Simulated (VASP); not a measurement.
Wanted: the native input for a VASP 6.6.1 run.

```
Task                   : single point
Functional             : PBE
Potentials or basis    : VASP PAW PBE potentials, release 64 (Ta_pv, Si)
Cutoff                 : 520 eV
k mesh                 : 12 × 12 × 12
Occupations            : gaussian, width 0.1 eV
Spin                   : no spin polarisation
Dipole correction      : no
Further INCAR settings : ALGO = Fast; EDIFF = 1e-06; NBANDS = 28
```

The structure of Ta3Si2 lies in POSCAR:

```
Ta3Si2
1.0
    1.7239469724      0.9953212486      8.5021058856
   -1.7239469724      0.9953212486      8.5021058856
    0.0000000000     -1.9906424971      8.5021058856
Ta Si
3 2
Direct
    0.0000000000      0.0000000000      0.0000000000
    0.2076069300      0.2076069300      0.2076069300
    0.7923930700      0.7923930700      0.7923930700
    0.3964522336      0.3964522336      0.3964522336
    0.6035477664      0.6035477664      0.6035477664
```

These files were run (other wordings do the same):

INCAR

```
SYSTEM = Ta3Si2
PREC = Accurate
ENCUT = 520
EDIFF = 1E-6
ISMEAR = 0
SIGMA = 0.1
LREAL = .FALSE.
LASPH = .TRUE.
NELM = 80
ALGO = Fast
ISIF = 2
LWAVE = .FALSE.
LCHARG = .FALSE.
GGA = PE
NBANDS = 28
```

KPOINTS

```
regular mesh
0
G
  12 12 12
  0 0 0
```

Potentials or basis: VASP PAW PBE potentials, release 64 (Ta_pv, Si).

Launch:

```console
$ cat potpaw_PBE.64/Ta_pv/POTCAR potpaw_PBE.64/Si/POTCAR > POTCAR
$ mpirun -np 1 vasp_std > vasp.out
```

Results of the run:

```yaml
Pressure: 0.1 GPa
Largest_force: 0.024 eV/Å
Band_gap_on_the_k_mesh: zero (an odd number of electrons rules out a gap without spin polarisation)
```

Caveat: spin-orbit coupling is left out, which moves the levels of the heavy elements.

It took 27 min on 1 thread of Intel(R) Xeon(R) 6975P-C (Granite Rapids) (shared host), peak memory 0.97 GiB.
